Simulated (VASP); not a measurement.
# Zn2SeS (Pmn2_1) in VASP: single point with PBE

Aim: the single point of Zn2SeS with PBE.

Everything below comes from runs of VASP 6.6.1. Logs are shortened: lines on timing, memory, paths and dates and some standing lists are left out, and cuts for length are marked.

### Step 1. The cell of the first run

It takes space group Pmn2_1 (No. 31, orthorhombic). Conventional cell: a = 3.849 Å, b = 7.934 Å, c = 5.444 Å, α = 90.00°, β = 90.00°, γ = 90.00°. Zn (site symmetry m) has 3 S at 2.33 to 2.34 Å and 1 Se at 2.45 Å within 3.1 Å. Zn (site symmetry m) has 1 S at 2.33 Å and 3 Se at 2.42 to 2.44 Å within 3.1 Å. S (site symmetry m) has 4 Zn at 2.33 to 2.34 Å within 3.1 Å. Within 3.2 Å of Se (site symmetry m) lie 4 Zn at 2.42 to 2.45 Å.

### Step 2. Single point, PBE

INCAR reads:

```
  PREC = Accurate
  ENCUT = 400
  EDIFF = 1E-6
  ISMEAR = 0
  SIGMA = 0.03
  LREAL = False
  LASPH = True
  NELM = 120
  ALGO = Normal
  ISIF = 2
  LWAVE = False
  LCHARG = False
  GGA = PE
  NBANDS = 46
  GGA_COMPAT = False
```

KPOINTS reads:

```
regular mesh
0
Gamma
  8 6 4
```

POSCAR reads:

```
Zn2SeS
1.0
    3.8492409091      0.0000000000      0.0000000000
    0.0000000000      5.4436487200      0.0000000000
    0.0000000000      0.0000000000      7.9342341963
Zn S Se
4 2 2
Direct
    0.0000000000      0.0093359132      0.0048377624
    0.5000000000      0.5093359132      0.2377362476
    0.0000000000     -0.0155122466      0.4862644795
    0.5000000000      0.4844877534      0.7563095305
    0.5000000000      0.2518290329      0.0022387986
    0.0000000000      0.7518290329      0.2403352114
    0.5000000000      0.2543473004      0.4917469446
    0.0000000000      0.7543473004      0.7508270654
```

Potentials or basis: VASP PAW PBE potentials, release 64 (Zn, S, Se).

Started as:

```bash
> cat potpaw_PBE.64/Zn/POTCAR potpaw_PBE.64/S/POTCAR potpaw_PBE.64/Se/POTCAR > POTCAR
> mpirun -np 1 vasp_std > vasp.out
```

OUTCAR:

```text
PREC = Accurate
   ENCUT = 400
   EDIFF = 1E-6
   ISMEAR = 0
   LREAL = False
   LASPH = True
   NELM = 120
   ISIF = 2
   GGA = PE

 ion  position               nearest neighbor table
   1  0.000  0.009  0.005-   5 2.33   5 2.33   6 2.34   8 2.45
   2  0.500  0.509  0.238-   6 2.33   6 2.33   5 2.34   7 2.45
   3  0.000  0.984  0.486-   6 2.33   7 2.42   7 2.42   8 2.44
   4  0.500  0.484  0.756-   5 2.33   8 2.42   8 2.42   7 2.44
   5  0.500  0.252  0.002-   4 2.33   1 2.33   1 2.33   2 2.34
   6  0.000  0.752  0.240-   3 2.33   2 2.33   2 2.33   1 2.34
   7  0.500  0.254  0.492-   3 2.42   3 2.42   4 2.44   2 2.45
   8  0.000  0.754  0.751-   4 2.42   4 2.42   3 2.44   1 2.45

  LATTYP: Found a simple orthorhombic cell.
 ALAT       =     3.8492409091
 B/A-ratio  =     1.4142135680
 C/A-ratio  =     2.0612464597

  Lattice vectors:

 A1 = (   3.8492409091,   0.0000000000,   0.0000000000)
 A2 = (   0.0000000000,   5.4436487200,   0.0000000000)
 A3 = (   0.0000000000,   0.0000000000,   7.9342341963)

Analysis of symmetry for initial positions (statically):
=====================================================================
 Subroutine PRICEL returns:
 Original cell was already a primitive cell.

 Routine SETGRP: Setting up the symmetry group for a
 simple orthorhombic supercell.

 Subroutine GETGRP returns: Found  4 space group operations
 (whereof  2 operations were pure point group operations)
 out of a pool of  8 trial point group operations.

The static configuration has the point symmetry C_1h.
 The point group associated with its full space group is C_2v.

Analysis of symmetry for dynamics (positions and initial velocities):
=====================================================================
 Subroutine PRICEL returns:
 Original cell was already a primitive cell.

 Routine SETGRP: Setting up the symmetry group for a
 simple orthorhombic supercell.

 Subroutine GETGRP returns: Found  4 space group operations
 (whereof  2 operations were pure point group operations)
 out of a pool of  8 trial point group operations.

The dynamic configuration has the point symmetry C_1h.
 The point group associated with its full space group is C_2v.

 Subroutine INISYM returns: Found  4 space group operations
 (whereof  2 operations are pure point group operations),
 and found     1 'primitive' translations

----------------------------------------------------------------------------------------

                                     Primitive cell

  volume of cell :     166.2533

  direct lattice vectors                    reciprocal lattice vectors
     3.849240909  0.000000000  0.000000000     0.259791482  0.000000000  0.000000000
     0.000000000  5.443648720  0.000000000     0.000000000  0.183700318  0.000000000
     0.000000000  0.000000000  7.934234196     0.000000000  0.000000000  0.126036108

  length of vectors
     3.849240909  5.443648720  7.934234196     0.259791482  0.183700318  0.126036108

  position of ions in fractional coordinates (direct lattice)
     0.000000000  0.009335913  0.004837762
     0.500000000  0.509335913  0.237736248
     0.000000000  0.984487753  0.486264480
     0.500000000  0.484487753  0.756309530
     0.500000000  0.251829033  0.002238799
     0.000000000  0.751829033  0.240335211
     0.500000000  0.254347300  0.491746945
     0.000000000  0.754347300  0.750827065

  ion indices of the primitive-cell ions
   primitive index   ion index
                 1           1
                 2           2
                 3           3
                 4           4
                 5           5
                 6           6
                 7           7
                 8           8

----------------------------------------------------------------------------------------

 KPOINTS: regular mesh

Automatic generation of k-mesh.
 Grid dimensions read from file:
 generate k-points for:    8    6    4

 Generating k-lattice:

  Cartesian coordinates                     Fractional coordinates (reciprocal lattice)
     0.032473935  0.000000000  0.000000000     0.125000000  0.000000000  0.000000000
     0.000000000  0.030616720  0.000000000     0.000000000  0.166666667  0.000000000
     0.000000000  0.000000000  0.031509027     0.000000000  0.000000000  0.250000000

  Length of vectors
     0.032473935  0.030616720  0.031509027

  Shift w.r.t. Gamma in fractional coordinates (k-lattice)
     0.000000000  0.000000000  0.000000000

 Subroutine IBZKPT returns following result:
 ===========================================

 Found     60 irreducible k-points:

 Following reciprocal coordinates:
            Coordinates               Weight
  0.000000  0.000000  0.000000      1.000000
  0.125000  0.000000  0.000000      2.000000
  0.250000  0.000000  0.000000      2.000000
  0.375000  0.000000  0.000000      2.000000
  0.500000  0.000000  0.000000      1.000000
  0.000000  0.166667  0.000000      2.000000
[... 16 lines left out ...]
  0.250000  0.000000  0.250000      4.000000
  0.375000  0.000000  0.250000      4.000000
 [... further k-points ...]
   k-points           NKPTS =     60   k-points in BZ     NKDIM =     60   number of bands    NBANDS=     46
   number of dos      NEDOS =    301   number of ions     NIONS =      8
   total plane-waves  NPLWV =  54432
   dimension x,y,z NGX =    28 NGY =   36 NGZ =   54
   dimension x,y,z NGXF=    56 NGYF=   72 NGZF=  108
   ions per type =               4   2   2
   NGX,Y,Z   is equivalent  to a cutoff of  12.09, 10.99, 11.31 a.u.
   NGXF,Y,Z  is equivalent  to a cutoff of  24.19, 21.99, 22.63 a.u.
 SYSTEM =  unknown system
   PREC   = accura    normal or accurate (medium, high low for compatibility)
   ISTART =      0    job   : 0-new  1-cont  2-samecut
   ICHARG =      2    charge: 1-file 2-atom 10-const
   ISPIN  =      1    spin polarized calculation?
   LNONCOLLINEAR =      F non collinear calculations
   LSORBIT =      F    spin-orbit coupling
   LASPH  =      T    aspherical Exc in radial PAW
   ENCUT  =  400.0 eV  29.40 Ry    5.42 a.u.   6.28  8.88 12.94*2*pi/ulx,y,z
   NELM   =    120;   NELMIN=  2; NELMDL= -5     # of ELM steps
   EDIFF  = 0.1E-05   stopping-criterion for ELM
   LREAL  =      F    real-space projection
   EDIFFG = 0.1E-04   stopping-criterion for IOM
   NSW    =      0    number of steps for IOM
   IBRION =     -1    ionic relax: 0-MD 1-quasi-New 2-CG
   NFREE  =      0    steps in history (QN), initial steepest desc. (CG)
   ISIF   =      2    stress and relaxation
   ISYM   =      2    0-nonsym 1-usesym 2-fastsym
   POTIM  = 0.5000    time-step for ionic-motion
   TEBEG  =    0.0;   TEEND  =   0.0 temperature during run
   PSTRESS=    0.0 pullay stress
   NELECT =      72.0000    total number of electrons
   NUPDOWN=      -1.0000    fix difference up-down
   EMIN   =  10.00;   EMAX   =-10.00  energy-range for DOS
   EFERMI =   0.00;   METHOD = LEGACY
   ISMEAR =     0;   SIGMA  =   0.03  broadening in eV -4-tet -1-fermi 0-gaus
   EFERMI_NEDOS =   21; number of points for ismear=-14 and -15
   IALGO  =     38    algorithm
   IMIX   =      4    mixing-type and parameters
     AMIX     =   0.40;   BMIX     =  1.00
     AMIX_MAG =   1.60;   BMIX_MAG =  1.00
  volume/ion in A,a.u.               =      20.78       140.24
  Fermi-wavevector in a.u.,A,eV,Ry     =   1.238594  2.340603 20.872899  1.534115
  Thomas-Fermi vector in A             =   2.373113
   LORBIT       =      0    0 simple, 1 ext, 2 COOP (PROOUT), +10 PAW based schemes
   GGA     = PE    functional components
   LHFCALC =     F    Hartree Fock is set to
   AEXX    =    0.0000 exact exchange contribution
   IVDW    =     0    specifies the selected vdW correction
   LEPSILON=     F    determine dielectric tensor
   LRPA    =     F    only Hartree local field effects (RPA)
 non-spin polarized calculation
 Gauss-broadening in eV      SIGMA  =   0.03
  energy-cutoff  :      400.00
  volume of cell :      166.25
 maximum number of plane-waves:      3048
 NGX is ok and might be reduce to    28
   NGX = 13   NGY = 17   NGZ = 25

 number of electron      71.9999970 magnetization

 Free energy of the ion-electron system (eV)
  ---------------------------------------------------
  ext. energy  EPLUGINS =         0.00000000
  ---------------------------------------------------
  free energy    TOTEN  =       -25.59384139 eV

  energy without entropy =      -25.59384139  energy(sigma->0) =      -25.59384139

 E-fermi :   2.4075     XC(G=0):  -9.5734

 val. band max:        2.2417608981   @ k =   0.0000   0.0000   0.0000
 cond. band min:       3.7779168207   @ k =   0.0000   0.0000   0.0000
 fundamental gap:      1.5361559226
 Fermi energy:         2.4074933744

 k-point     1 :       0.0000    0.0000    0.0000
  band No.  band energies     occupation
      1     -11.3094      2.00000
      2     -10.4685      2.00000
      3     -10.4574      2.00000
      4     -10.0814      2.00000
      5      -4.5376      2.00000
      6      -4.5372      2.00000
[... 38 lines left out ...]
     45       8.5772      0.00000
     46       8.5949      0.00000

 k-point     2 :       0.1250    0.0000    0.0000
  band No.  band energies     occupation
      1     -11.2314      2.00000
      2     -10.4239      2.00000
      3     -10.4092      2.00000
      4     -10.0765      2.00000
      5      -4.5434      2.00000
      6      -4.5208      2.00000
[... 38 lines left out ...]
     45       8.0973      0.00000
     46       8.4671      0.00000

 k-point     3 :       0.2500    0.0000    0.0000
  band No.  band energies     occupation
      1     -11.0158      2.00000
      2     -10.3188      2.00000
      3     -10.2870      2.00000
      4     -10.0796      2.00000
      5      -4.5458      2.00000
      6      -4.5173      2.00000
[... 38 lines left out ...]
     45       8.4353      0.00000
     46       8.9755      0.00000

 k-point     4 :       0.3750    0.0000    0.0000
  band No.  band energies     occupation
      1     -10.7191      2.00000
      2     -10.2695      2.00000
      3     -10.1537      2.00000
      4     -10.0945      2.00000
      5      -4.5358      2.00000
      6      -4.5319      2.00000
[... 920 lines left out ...]
     45       8.7594      0.00000
     46       8.7980      0.00000

 k-point    23 :       0.2500    0.0000    0.2500
  band No.  band energies     occupation
      1     -10.9535      2.00000
      2     -10.5171      2.00000
      3     -10.1860      2.00000
      4     -10.0523      2.00000
      5      -4.5598      2.00000
      6      -4.5373      2.00000
[... 38 lines left out ...]
     45       9.2073      0.00000
     46       9.3686      0.00000

 k-point    24 :       0.3750    0.0000    0.2500
  band No.  band energies     occupation
      1     -10.6682      2.00000
      2     -10.3264      2.00000
      3     -10.1950      2.00000
      4     -10.0578      2.00000
      5      -4.5518      2.00000
      6      -4.5218      2.00000
[... 38 lines left out ...]
     45       8.8295      0.00000
     46       9.0423      0.00000

 [... further k-points ...]

------------------------ aborting loop because EDIFF is reached ----------------------------------------

  FORCE on cell =-STRESS in cart. coord.  units (eV):
  Direction    XX          YY          ZZ          XY          YZ          ZX
  --------------------------------------------------------------------------------------
  -------------------------------------------------------------------------------------
  Total        4.4870318      3.7025816      1.9895509      0.0000000      0.0000000      0.0000000
  in kB       43.2413780     35.6816579     19.1732371      0.0000000      0.0000000      0.0000000
  external PRESSURE =      32.6987577 kB  Pullay stress =       0.0000000 kB

 VOLUME and BASIS-vectors are now :
 -----------------------------------------------------------------------------
  energy-cutoff  :      400.00
  volume of cell :      166.25
      direct lattice vectors                 reciprocal lattice vectors
     3.849240909  0.000000000  0.000000000     0.259791482  0.000000000  0.000000000
     0.000000000  5.443648720  0.000000000     0.000000000  0.183700318  0.000000000
     0.000000000  0.000000000  7.934234196     0.000000000  0.000000000  0.126036108

 POSITION                                       TOTAL-FORCE (eV/Angst)
 -----------------------------------------------------------------------------------
      0.00000      0.05082      0.03838         0.000000      0.002416      0.007529
      1.92462      2.77265      1.88626         0.000000      0.002416     -0.007529
      0.00000      5.35921      3.85814         0.000000     -0.002759      0.001537
      1.92462      2.63738      6.00074         0.000000     -0.002759     -0.001537
      1.92462      1.37087      0.01776         0.000000     -0.001158      0.005272
      0.00000      4.09269      1.90688         0.000000     -0.001158     -0.005272
      1.92462      1.38458      3.90164         0.000000      0.001501     -0.000918
      0.00000      4.10640      5.95724         0.000000      0.001501      0.000918
 -----------------------------------------------------------------------------------
    total drift:                                0.000000     -0.003753     -0.001068

  FREE ENERGIE OF THE ION-ELECTRON SYSTEM (eV)
  ---------------------------------------------------
  free  energy   TOTEN  =       -25.5938413899 eV

  energy  without entropy=      -25.5938413899  energy(sigma->0) =      -25.59384139
```

Run time: 5.8 min. Hardware: 1 thread of AMD EPYC 9755, shared host; peak memory 0.35 GiB.

Results:

```yaml
Free_energy: -25.5938 eV
Pressure: 3.3 GPa
Largest_force: 0.008 eV/Å
Band_gap_on_the_k_mesh: 1.54 eV
```

Forces in eV/Å, atoms in the order of the input:
```
Zn   0.000  0.002  0.008
Zn   0.000  0.002 -0.008
Zn   0.000 -0.003  0.002
Zn   0.000 -0.003 -0.002
S    0.000 -0.001  0.005
S    0.000 -0.001 -0.005
Se   0.000  0.002 -0.001
Se   0.000  0.002  0.001
```

Levels at points of the mesh, in eV from the valence-band top:
```
           k point  band 33  band 34  band 35  band 36  band 37  band 38  band 39  band 40
(0.00, 0.00, 0.00)    -0.97    -0.31    -0.20     0.00     1.54     2.75     3.49     4.45
(0.50, 0.00, 0.00)    -2.31    -2.31    -1.26    -1.26     2.94     2.94     3.59     3.59
(0.00, 0.50, 0.00)    -1.01    -1.01    -0.77    -0.77     2.85     2.85     3.82     3.82
(0.50, 0.50, 0.00)    -1.24    -1.24    -1.06    -1.06     2.60     2.60     5.43     5.43
(0.00, 0.00, 0.50)    -1.26    -0.99    -0.57    -0.04     3.30     3.30     3.61     4.00
(0.50, 0.00, 0.50)    -2.23    -2.23    -2.02    -2.02     4.02     4.02     4.21     4.21
(0.00, 0.50, 0.50)    -1.21    -1.21    -0.82    -0.82     3.51     3.51     3.84     3.84
(0.50, 0.50, 0.50)    -1.88    -1.88    -1.54    -1.54     4.22     4.22     4.46     4.46
```

Caveat: the cell stands under pressure.
